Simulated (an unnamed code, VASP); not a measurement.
# MnO in VASP and in the unnamed code

INCAR

```
  PREC = Accurate
  ENCUT = 520
  EDIFF = 1E-6
  ISMEAR = -1
  SIGMA = 0.05
  LREAL = F
  LASPH = T
  NELM = 150
  ALGO = Normal
  ISIF = 2
  LWAVE = F
  LCHARG = F
  ISPIN = 2
  MAGMOM = 4 0
  LORBIT = 11
  LMAXMIX = 4
  GGA = PE
  NBANDS = 20
```

KPOINTS

```
regular mesh
0
Gamma
  16 16 16
```

POSCAR

```
MnO
1.0
    0.0000000000      2.2220000000      2.1553400000
    2.2220000000      0.0000000000      2.1553400000
    2.2220000000      2.2220000000      0.0000000000
Mn O
1 1
Direct
    0.0000000000      0.0000000000      0.0000000000
    0.5000000000      0.5000000000      0.5000000000
```

Input for the unnamed code:

```yaml
crystal:
  lattice:
    - [0.0, 2.222, 2.15534]
    - [2.222, 0.0, 2.15534]
    - [2.222, 2.222, 0.0]
  atoms:
    - { symbol: Mn, position: [0.0, 0.0, 0.0], spin: 4.0 }
    - { symbol: O, position: [0.5, 0.5, 0.5] }
magnetization:
  spin_polarized: true
kpoints:
  mp_grid: { grid: [16, 16, 16] }
  band_path:
    path:
      - [0.0, 0.0, 0.0]
      - [0.0, 0.5, 0.5]
      - [0.25, 0.75, 0.5]
      - [0.0, 0.5, 0.0]
      - [0.0, 0.0, 0.0]
      - [0.5, 0.5, 0.0]
      - [0.3828515251, 0.6171484749, 0.0]
      - [-0.3828515251, 0.3828515251, 0.0]
      - [0.0, 0.0, 0.0]
    npoints: 5
scf:
  occupations: { method: fermi_dirac, width: 0.05 }
hamiltonian:
  xc: pbe
  pseudopotentials: { kind: all_electron, lapw: { basis_error: 0.00025 } }
output:
  forces: true
  stress: true
  eigenvalues: true
```

Change from the starting cell: zz strain of -3 %.

Alike in both runs: task single point; functional PBE; k mesh 16 × 16 × 16; occupations fermi-dirac, width 0.05 eV; collinear spin.

|  | VASP | unnamed code |
| --- | --- | --- |
| version | VASP 6.6.1 | unnamed code |
| potentials or method | VASP PAW PBE potentials, release 64 (Mn_pv, O), cutoff 520 eV | all-electron LAPW, scalar-relativistic |

|  | VASP | unnamed code | unnamed code less VASP |
| --- | --- | --- | --- |
| pressure (GPa) | 3.7 | 3.5 | -0.23 |
| traceless stress, the component that is largest in VASP (GPa) | 0.36 | 0.21 | -0.147 |
| net moment per atom (μB) | 2.34 | 2.34 | 0.000 |
| size of the moment on the site where the two differ most (μB) | 4.26 | 4.21 | -0.047 |

Site moments also hang on the region over which each program counts them. The unnamed code ran all-electron here, and VASP with PAW potentials.

Cost of the runs:

|  | VASP | unnamed code |
| --- | --- | --- |
| wall time | not given | 143 s |
| run on | 1 core | 1 thread |
| processor | Intel Xeon Platinum 8559C (Emerald Rapids) | Arm Neoverse V2 |
| launch command | `mpirun -np 1 vasp_std > vasp.out` | `dft run input.yaml --threads 1 --pin off --max-ram 3072MiB --backend cpu --events-out ev --progress --plain --runs-dir out` |

Each time is that of a single run on a host shared with other jobs, which can slow it. A run may also have computed things that aren't shown. The unnamed code was a development build.
